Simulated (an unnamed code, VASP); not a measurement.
LaAl2N3: VASP beside the unnamed code

INCAR

```
SYSTEM = LaAl2N3
PREC = Accurate ; ENCUT = 520
EDIFF = 1E-6 ; ISMEAR = -1
SIGMA = 0.02 ; LREAL = .False.
LASPH = .True. ; NELM = 60
ALGO = Normal ; ISIF = 2
LWAVE = .False. ; LCHARG = .False.
GGA = PE ; NBANDS = 25
```

KPOINTS

```
Automatic mesh
0
Gamma
  8 8 8
  0 0 0
```

File POSCAR:

```
LaAl2N3
1.0
   -1.7378994338      1.7378994338      6.4369976281
    1.7378994338     -1.7378994338      6.4369976281
    1.7378994338      1.7378994338     -6.4369976281
La N Al
1 3 2
Direct
    0.0000000000      0.0000000000      0.0000000000
    0.8164603309      0.8164603309      0.0000000000
    0.1835396691      0.1835396691      0.0000000000
    0.5000000000      0.5000000000      0.0000000000
    0.3283974154      0.3283974154      0.0000000000
    0.6716025846      0.6716025846      0.0000000000
```

Input for the unnamed code:

```yaml
crystal:
  lattice:
    - [-1.7378994338, 1.7378994338, 6.4369976281]
    - [1.7378994338, -1.7378994338, 6.4369976281]
    - [1.7378994338, 1.7378994338, -6.4369976281]
  atoms:
    - { symbol: La, position: [0.0, 0.0, 0.0] }
    - { symbol: "N", position: [0.8164603309, 0.8164603309, 0.0] }
    - { symbol: Al, position: [0.3283974154, 0.3283974154, 0.0] }
    - { symbol: "N", position: [0.1835396691, 0.1835396691, 0.0] }
    - { symbol: Al, position: [0.6716025846, 0.6716025846, 0.0] }
    - { symbol: "N", position: [0.5, 0.5, 0.0] }
kpoints:
  mp_grid: { grid: [8, 8, 8] }
hamiltonian:
  xc: pbe
scf:
  occupations: { method: fermi_dirac, width: 0.02 }
  n_extra_bands: 5
output:
  forces: true
  stress: true
  eigenvalues: true
```

Alike in both runs: task single point; functional PBE; k mesh 8 × 8 × 8; occupations fermi-dirac, width 0.02 eV; no spin polarisation.

|  | VASP | unnamed code |
| --- | --- | --- |
| version | VASP 6.6.1 | unnamed code |
| potentials or method | VASP PAW PBE potentials, release 64 (La, N, Al) | plane waves, PAW |
| plane-wave cutoff (eV) | 520 | 420 |
| valence electrons in the cell | 32 | 32 |

```tsv
	VASP	unnamed code	unnamed code less VASP
pressure (GPa)	-0.2	0.0	+0.22
rms of the force components (eV/Å)	0.008	0.001	-0.0078
```

Neither program's run includes spin-orbit coupling.

How long it took:

|  | VASP | unnamed code |
| --- | --- | --- |
| wall time | not given | 2.5 s |
| run on | 1 core | 2 threads |
| processor | Intel Xeon 6975P-C (Granite Rapids) | Arm Neoverse V2 |
| launch command | `mpirun -np 1 vasp_std > vasp.out` | `dft run input.yaml --threads 2 --pin off --max-ram 3686MiB --backend cpu --events-out ev --progress --plain --runs-dir out` |

Each run was timed once on a shared host, so it is rough. A time includes anything else that the run computed. The unnamed code was a development build. These times show the scale of the cost.
